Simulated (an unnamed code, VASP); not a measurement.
# One calculation of SnO, two programs

```xyz
2
Lattice="4.7801 0.0000 0.0000 0.0000 4.7801 0.0000 0.0000 0.0000 4.7801" Properties=species:S:1:pos:R:3 pbc="T T T"
Sn    0.0000    0.0000    0.0000
O     2.3900    2.3900    2.3900
```

Alike in both runs: task single point; functional PBE; dispersion D3(BJ); k mesh 4 × 4 × 4; occupations gaussian, width 0.1 eV; no spin polarisation.

|  | VASP | unnamed code |
| --- | --- | --- |
| version | VASP 6.6.1 | unnamed code |
| potentials or method | VASP PAW PBE potentials, release 64 (Sn_d, O), cutoff 600 eV | scalar-relativistic, plane waves, PAW |
| valence electrons in the cell | 20 | 20 |

|  | VASP | unnamed code | unnamed code less VASP |
| --- | --- | --- | --- |
| gap on the k mesh at the Fermi level (eV) | none | none | - |
| pressure (GPa) | -6.7 | -6.7 | +0.04 |

A gap of «none» marks a metal or a gap that the smearing closes.

Run times:

|  | VASP | unnamed code |
| --- | --- | --- |
| wall time | not given | 1.7 s |
| run on | 1 core | 2 threads |
| processor | AMD EPYC 9R45 (Zen 5) | AMD EPYC (Zen 3) |
| launch command | `mpirun -np 1 vasp_std > vasp.out` | `dft run input.yaml --threads 2 --pin off --max-ram 5120MiB --backend cpu --events-out ev --progress --plain --runs-dir out` |

Each time is that of a single run on a shared host, so it is rough. A time includes anything else that the run computed. The unnamed code was a development build.
